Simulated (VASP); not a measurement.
Wanted: the native input for a VASP 6.6.1 run.

| Property | Result |
| --- | --- |
| Task | single point |
| Functional | PBE |
| Potentials or basis | VASP PAW PBE potentials, release 64 (Li_sv) |
| Cutoff | 520 eV |
| k mesh | 2 × 2 × 2 |
| Occupations | fermi-dirac, width 0.05 eV |
| Spin | no spin polarisation |
| Dipole correction | no |
| Further INCAR settings | LREAL = Auto; ALGO = Normal; EDIFF = 1e-07; NBANDS = 40 |

The structure of Li (a cell with a defect) lies in POSCAR:

```
Li
1.0
    6.9800000000      0.0000000000      0.0000000000
    0.0000000000      6.9800000000      0.0000000000
    0.0000000000      0.0000000000      6.9800000000
Li
17
Direct
    0.0126361032      0.0289684814      0.0995988539
    0.4418338109     -0.0851289398      0.0480945559
    0.1116045845      0.2988681948      0.1074498567
    0.1621776504     -0.2453581662      0.3501289398
    0.3684813754      0.1412320917      0.3820343840
    0.7854297994      0.6314469914     -0.0526361032
    0.3591690544      0.0230085960      0.6354154728
    0.7402005731      0.2804011461      0.0900000000
    0.1302865330      0.4565902579      0.4977936963
    0.4296848138      0.5389541547      0.1402435530
    0.1041404011      0.2369484241      0.7666905444
    0.4102148997      0.5763467049      0.6139971347
    0.7247421203      0.7563180516      0.3428080229
    0.7265902579      0.3986103152      0.4070343840
    0.1107736390      0.5741404011      0.8660458453
    0.6921060172      0.9894842407      0.7742406877
    0.4674498567      0.3085530086     -0.1289398281
```

The input as run:

INCAR

```
PREC     = Accurate       # precision mode
ENCUT    = 520            # plane-wave cutoff, eV
EDIFF    = 1E-7           # SCF threshold, eV
ISMEAR   = -1             # smearing method
SIGMA    = 0.05           # smearing width, eV
LREAL    = Auto         
LASPH    = T              # aspherical terms in the spheres
NELM     = 100            # most SCF steps
ALGO     = Normal         # electronic algorithm
ISIF     = 2              # what is computed and relaxed
LWAVE    = F              # write WAVECAR
LCHARG   = T              # write CHGCAR
GGA      = PE             # functional
LELF     = T              # ELF
LVHAR    = T            
NBANDS   = 40             # bands
```

KPOINTS

```
Automatic mesh
0
Gamma
  2 2 2
```

Potentials or basis: VASP PAW PBE potentials, release 64 (Li_sv).

The run is started by

```bash
$ cat potpaw_PBE.64/Li_sv/POTCAR > POTCAR
$ mpirun -np 1 vasp_std > vasp.out
```

Results of the run:

* Largest force: 1.774 eV/Å

Caveat: the k points lie up to 0.45 Å⁻¹ apart.

Wall time 2.1 min on 1 thread of Intel(R) Xeon(R) Platinum 8559C (Emerald Rapids), with other jobs on the host, peak memory 0.36 GiB.
